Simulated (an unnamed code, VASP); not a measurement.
**One calculation of CaMg26O27, two programs**

```xyz
54
Lattice="0.0000 6.3255 6.3255 6.3255 0.0000 6.3255 6.3255 6.3255 0.0000" Properties=species:S:1:pos:R:3 pbc="T T T"
Ca    0.0000    0.0000    0.0000
Mg    2.1085    2.1085    0.0000
Mg    4.2170    4.2170    0.0000
Mg    2.1085    0.0000    2.1085
Mg    4.2170    2.1085    2.1085
Mg    6.3255    4.2170    2.1085
Mg    4.2170    0.0000    4.2170
Mg    6.3255    2.1085    4.2170
Mg    8.4340    4.2170    4.2170
Mg    0.0000    2.1085    2.1085
Mg    2.1085    4.2170    2.1085
Mg    4.2170    6.3255    2.1085
Mg    2.1085    2.1085    4.2170
Mg    4.2170    4.2170    4.2170
Mg    6.3255    6.3255    4.2170
Mg    4.2170    2.1085    6.3255
Mg    6.3255    4.2170    6.3255
Mg    8.4340    6.3255    6.3255
Mg    0.0000    4.2170    4.2170
Mg    2.1085    6.3255    4.2170
Mg    4.2170    8.4340    4.2170
Mg    2.1085    4.2170    6.3255
Mg    4.2170    6.3255    6.3255
Mg    6.3255    8.4340    6.3255
Mg    4.2170    4.2170    8.4340
Mg    6.3255    6.3255    8.4340
Mg    8.4340    8.4340    8.4340
O     2.1085    2.1085    2.1085
O     4.2170    4.2170    2.1085
O     6.3255    6.3255    2.1085
O     4.2170    2.1085    4.2170
O     6.3255    4.2170    4.2170
O     8.4340    6.3255    4.2170
O     6.3255    2.1085    6.3255
O     8.4340    4.2170    6.3255
O    10.5425    6.3255    6.3255
O     2.1085    4.2170    4.2170
O     4.2170    6.3255    4.2170
O     6.3255    8.4340    4.2170
O     4.2170    4.2170    6.3255
O     6.3255    6.3255    6.3255
O     8.4340    8.4340    6.3255
O     6.3255    4.2170    8.4340
O     8.4340    6.3255    8.4340
O    10.5425    8.4340    8.4340
O     2.1085    6.3255    6.3255
O     4.2170    8.4340    6.3255
O     6.3255   10.5425    6.3255
O     4.2170    6.3255    8.4340
O     6.3255    8.4340    8.4340
O     8.4340   10.5425    8.4340
O     6.3255    6.3255   10.5425
O     8.4340    8.4340   10.5425
O    10.5425   10.5425   10.5425
```

Alike in both runs: task electric field gradients; functional PBE; k mesh 3 × 3 × 3; occupations fermi-dirac, width 0.01 eV; no spin polarisation.

```csv
,VASP,unnamed code
version,VASP 6.6.1,unnamed code
potentials or method,"VASP PAW PBE potentials, release 64 (Ca_sv, Mg, O)","plane-wave PAW, scalar-relativistic"
plane-wave cutoff (eV),520,420
valence electrons in the cell,224,432
```

The unnamed code gave:

- gap on the k mesh at the Fermi level (eV): 4.76
- pressure (GPa): 7.7
- rms of the force components (eV/Å): 0.416
- size of Vzz on the site where it differs most (V/Å²): 28.2

Question: Estimate VASP's values.

Answer: gap on the k mesh at the Fermi level (eV): 4.74; pressure (GPa): 7.1; rms of the force components (eV/Å): 0.435; size of Vzz on the site where it differs most (V/Å²): 28.5.

Atom by atom the forces differ by 0.018 eV/Å (rms over components). VASP's potentials hold 224 valence electrons a cell and the unnamed code's 432, so a difference there can come from the potentials and not from the codes.

How long it took:

- unnamed code: 95 s of wall time on 1 thread of an Arm Neoverse V1, started by `dft run input.yaml --threads 1 --pin off --max-ram 3072MiB --backend cpu --events-out ev --progress --plain --runs-dir out`.

Each time is that of a single run on a shared host, so it is rough. A run may also have computed things that aren't shown. The unnamed code was a development build. These times show the scale of the cost.
